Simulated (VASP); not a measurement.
# Hf (P6_3/mmc) in VASP: a series of runs

Runs on Hf. Level: PBE. Tasks: relaxation of shape and atoms at fixed volume.

Program: VASP 6.6.1. These are calculated values, not measurements. Logs are shortened: lines on timing, memory, paths and dates and some standing lists are left out, and cuts for length are marked.

## 1. The cell of the first run

The structure is hexagonal, space group P6_3/mmc (No. 194). Conventional cell: a = 3.237 Å, b = 3.237 Å, c = 5.118 Å, α = 90.00°, β = 90.00°, γ = 120.00°. Hf (site symmetry -6m2) has 12 Hf at 3.17 to 3.24 Å within 4.2 Å.

## 2. Relaxation of shape and atoms at fixed volume, PBE (23.21 Å³/atom)

Contents of INCAR:

```
PREC = Accurate ; ENCUT = 600
EDIFF = 1E-7 ; ISMEAR = 0
SIGMA = 0.1 ; LREAL = F
LASPH = T ; NELM = 60
ALGO = Fast ; ISIF = 4
LWAVE = F ; LCHARG = F
GGA = PE ; IBRION = 2
NSW = 50 ; EDIFFG = -0.01
```

Contents of KPOINTS:

```
Automatic mesh
0
Gamma
  15 15 8
```

Contents of POSCAR:

```
Hf
1.0
    3.2365500062      0.0000000000      0.0000000000
   -1.6182750031      2.8029345260      0.0000000000
    0.0000000000      0.0000000000      5.1178715071
Hf
2
Direct
    0.3333333333      0.6666666667      0.2500000000
    0.6666666667      0.3333333333      0.7500000000
```

Potentials or basis: VASP PAW PBE potentials, release 64 (Hf_pv).

Started as:

```
$ cat potpaw_PBE.64/Hf_pv/POTCAR > POTCAR
$ mpirun -np 1 vasp_std > vasp.out
```

OUTCAR:

```text
PREC = Accurate
   ENCUT = 600
   EDIFF = 1E-7
   ISMEAR = 0
   LREAL = F
   LASPH = T
   NELM = 60
   ISIF = 4
   GGA = PE
   IBRION = 2
   NSW = 50
   EDIFFG = -0.01

 ion  position               nearest neighbor table
   1  0.333  0.667  0.250-   2 3.17   2 3.17   2 3.17   2 3.17   2 3.17   2 3.17
   2  0.667  0.333  0.750-   1 3.17   1 3.17   1 3.17   1 3.17   1 3.17   1 3.17

  LATTYP: Found a hexagonal cell.
 ALAT       =     3.2365500062
 C/A-ratio  =     1.5812737320

  Lattice vectors:

 A1 = (   3.2365500062,   0.0000000000,   0.0000000000)
 A2 = (  -1.6182750031,   2.8029345260,   0.0000000000)
 A3 = (   0.0000000000,   0.0000000000,   5.1178715071)

Analysis of symmetry for initial positions (statically):
=====================================================================
 Subroutine PRICEL returns:
 Original cell was already a primitive cell.

 Routine SETGRP: Setting up the symmetry group for a
 hexagonal supercell.

 Subroutine GETGRP returns: Found 24 space group operations
 (whereof 12 operations were pure point group operations)
 out of a pool of 24 trial point group operations.

The static configuration has the point symmetry D_3d.
 The point group associated with its full space group is D_6h.

Analysis of symmetry for dynamics (positions and initial velocities):
=====================================================================
 Subroutine PRICEL returns:
 Original cell was already a primitive cell.

 Routine SETGRP: Setting up the symmetry group for a
 hexagonal supercell.

 Subroutine GETGRP returns: Found 24 space group operations
 (whereof 12 operations were pure point group operations)
 out of a pool of 24 trial point group operations.

The dynamic configuration has the point symmetry D_3d.
 The point group associated with its full space group is D_6h.

 Subroutine INISYM returns: Found 24 space group operations
 (whereof 12 operations are pure point group operations),
 and found     1 'primitive' translations

----------------------------------------------------------------------------------------

                                     Primitive cell

  volume of cell :      46.4285

  direct lattice vectors                    reciprocal lattice vectors
     3.236550006  0.000000000  0.000000000     0.308970972  0.178384474  0.000000000
    -1.618275003  2.802934526  0.000000000     0.000000000  0.356768947  0.000000000
     0.000000000  0.000000000  5.117871507     0.000000000  0.000000000  0.195393729

  length of vectors
     3.236550006  3.236550006  5.117871507     0.356768947  0.356768947  0.195393729

  position of ions in fractional coordinates (direct lattice)
     0.333333333  0.666666667  0.250000000
     0.666666667  0.333333333  0.750000000

  ion indices of the primitive-cell ions
   primitive index   ion index
                 1           1
                 2           2

----------------------------------------------------------------------------------------

 KPOINTS: Automatic mesh

Automatic generation of k-mesh.
 Grid dimensions read from file:
 generate k-points for:   15   15    8

 Generating k-lattice:

  Cartesian coordinates                     Fractional coordinates (reciprocal lattice)
     0.020598065  0.011892298  0.000000000     0.066666667  0.000000000  0.000000000
     0.000000000  0.023784596  0.000000000     0.000000000  0.066666667  0.000000000
     0.000000000  0.000000000  0.024424216     0.000000000  0.000000000  0.125000000

  Length of vectors
     0.023784596  0.023784596  0.024424216
[... 64 lines left out ...]
   PSTRESS=    0.0 pullay stress
   NELECT =      20.0000    total number of electrons
   NUPDOWN=      -1.0000    fix difference up-down
   EMIN   =  10.00;   EMAX   =-10.00  energy-range for DOS
   EFERMI =   0.00;   METHOD = LEGACY
   ISMEAR =     0;   SIGMA  =   0.10  broadening in eV -4-tet -1-fermi 0-gaus
   EFERMI_NEDOS =   21; number of points for ismear=-14 and -15
   IALGO  =     68    algorithm
   IMIX   =      4    mixing-type and parameters
     AMIX     =   0.40;   BMIX     =  1.00
     AMIX_MAG =   1.60;   BMIX_MAG =  1.00
  volume/ion in A,a.u.               =      23.21       156.66
  Fermi-wavevector in a.u.,A,eV,Ry     =   1.236393  2.336444 20.798793  1.528668
  Thomas-Fermi vector in A             =   2.371004
   LORBIT       =      0    0 simple, 1 ext, 2 COOP (PROOUT), +10 PAW based schemes
   GGA     = PE    functional components
   LHFCALC =     F    Hartree Fock is set to
   AEXX    =    0.0000 exact exchange contribution
   IVDW    =     0    specifies the selected vdW correction
   LEPSILON=     F    determine dielectric tensor
   LRPA    =     F    only Hartree local field effects (RPA)
 conjugate gradient relaxation of ions
 non-spin polarized calculation
 RMM-DIIS sequential band-by-band and
 Gauss-broadening in eV      SIGMA  =   0.10
  energy-cutoff  :      600.00
  volume of cell :       46.43
 maximum number of plane-waves:      1582
 NGX is ok and might be reduce to    28

--------------------------------------- Ionic step        1  -------------------------------------------

 number of electron      20.0000001 magnetization

 Free energy of the ion-electron system (eV)
  ---------------------------------------------------
  ext. energy  EPLUGINS =         0.00000000
  ---------------------------------------------------
  free energy    TOTEN  =       -19.83769736 eV

  energy without entropy =      -19.83033920  energy(sigma->0) =      -19.83401828

------------------------ aborting loop because EDIFF is reached ----------------------------------------

  FORCE on cell =-STRESS in cart. coord.  units (eV):
  Direction    XX          YY          ZZ          XY          YZ          ZX
  --------------------------------------------------------------------------------------
  -------------------------------------------------------------------------------------
  Total       -0.9848187     -0.9848187     -1.0337982      0.0000000      0.0000000     -0.0000000
  in kB      -33.9846039    -33.9846039    -35.6748134      0.0000000      0.0000000     -0.0000000
  external PRESSURE =     -34.5480071 kB  Pullay stress =       0.0000000 kB

 VOLUME and BASIS-vectors are now :
 -----------------------------------------------------------------------------
  energy-cutoff  :      600.00
  volume of cell :       46.43
      direct lattice vectors                 reciprocal lattice vectors
     3.236550006  0.000000000  0.000000000     0.308970972  0.178384474  0.000000000
    -1.618275003  2.802934526  0.000000000     0.000000000  0.356768947  0.000000000
     0.000000000  0.000000000  5.117871507     0.000000000  0.000000000  0.195393729

 POSITION                                       TOTAL-FORCE (eV/Angst)
 -----------------------------------------------------------------------------------
     -0.00000      1.86862      1.27947         0.000000      0.000000      0.000000
      1.61828      0.93431      3.83840        -0.000000     -0.000000      0.000000
 -----------------------------------------------------------------------------------
    total drift:                               -0.000000      0.000000     -0.000000

  FREE ENERGIE OF THE ION-ELECTRON SYSTEM (eV)
  ---------------------------------------------------
  free  energy   TOTEN  =       -19.8376973605 eV

  energy  without entropy=      -19.8303392028  energy(sigma->0) =      -19.83401828

--------------------------------------- Ionic step        2  -------------------------------------------

 number of electron      20.0000001 magnetization

 Free energy of the ion-electron system (eV)
  ---------------------------------------------------
  ext. energy  EPLUGINS =         0.00000000
  ---------------------------------------------------
  free energy    TOTEN  =       -19.83772025 eV

  energy without entropy =      -19.83037668  energy(sigma->0) =      -19.83404847

 E-fermi :   4.6788     XC(G=0): -11.1162

 val. band max:        4.6492165119   @ k =   0.2667   0.2000   0.5000
 cond. band min:       4.6932737732   @ k =   0.3333   0.2667   0.2500
 fundamental gap:      0.0440572613
 Fermi energy:         4.6787743601

 k-point     1 :       0.0000    0.0000    0.0000
  band No.  band energies     occupation
      1     -26.4479      2.00000
      2     -25.7889      2.00000
      3     -25.7889      2.00000
      4     -25.6805      2.00000
      5     -25.6743      2.00000
      6     -25.6743      2.00000
      7      -2.5882      2.00000
      8       1.0731      2.00000
      9       5.1986      0.00000
     10       5.8314      0.00000
     11       5.8314      0.00000
     12       6.1121      0.00000
     13       6.6160      0.00000
     14       6.6160      0.00000
[... 377 lines left out ...]
      1     -26.2345      2.00000
      2     -26.1082      2.00000
      3     -26.0731      2.00000
      4     -26.0293      2.00000
      5     -25.9186      2.00000
      6     -25.8647      2.00000
      7       2.1108      2.00000
      8       2.6390      2.00000
      9       2.7823      2.00000
     10       3.4115      2.00000
     11       5.0684      0.00000
     12       5.2855      0.00000
     13       6.4603      0.00000
     14       9.5436      0.00000

 [... further k-points ...]

------------------------ aborting loop because EDIFF is reached ----------------------------------------

  FORCE on cell =-STRESS in cart. coord.  units (eV):
  Direction    XX          YY          ZZ          XY          YZ          ZX
  --------------------------------------------------------------------------------------
  -------------------------------------------------------------------------------------
  Total       -0.9980886     -0.9980886     -1.0064482      0.0000000      0.0000000      0.0000000
  in kB      -34.4425286    -34.4425286    -34.7310050      0.0000000      0.0000000      0.0000000
  external PRESSURE =     -34.5386874 kB  Pullay stress =       0.0000000 kB

 VOLUME and BASIS-vectors are now :
 -----------------------------------------------------------------------------
  energy-cutoff  :      600.00
  volume of cell :       46.43
      direct lattice vectors                 reciprocal lattice vectors
     3.237825117  0.000000000 -0.000000000     0.308849294  0.178314223 -0.000000000
    -1.618912559  2.804038804  0.000000000    -0.000000000  0.356628446 -0.000000000
    -0.000000000  0.000000000  5.113841290     0.000000000  0.000000000  0.195547719

 POSITION                                       TOTAL-FORCE (eV/Angst)
 -----------------------------------------------------------------------------------
     -0.00000      1.86936      1.27846         0.000000      0.000000      0.000000
      1.61891      0.93468      3.83538        -0.000000     -0.000000      0.000000
 -----------------------------------------------------------------------------------
    total drift:                               -0.000000      0.000000     -0.000000

  FREE ENERGIE OF THE ION-ELECTRON SYSTEM (eV)
  ---------------------------------------------------
  free  energy   TOTEN  =       -19.8377202467 eV

  energy  without entropy=      -19.8303766835  energy(sigma->0) =      -19.83404847

 reached required accuracy - stopping structural energy minimisation
```

It took 68 s on 1 thread of Intel Xeon 6975P-C (Granite Rapids), shared host; peak memory 0.25 GiB.

Results:

| Item | Value |
| --- | --- |
| Free energy | -19.8377 eV |
| Energy gained by relaxing | 0.0 meV/atom |
| Ionic steps | 2 |
| Pressure after relaxing | -3.5 GPa |
| Band gap on the k mesh | zero (bands 10 and 11 overlap by 1.59 eV) |

Final structure:
```
Hf
1.0
     3.23783    0.00000    0.00000
    -1.61891    2.80404    0.00000
     0.00000    0.00000    5.11384
Hf
2
Direct
  0.33333 0.66667 0.25000
  0.66667 0.33333 0.75000
```

Caveat: spin-orbit coupling is left out, which moves the levels of the heavy elements.

(Continued in part 2 of 2.)

The gap in the log of VASP goes by the Fermi energy; the results here count the filled bands.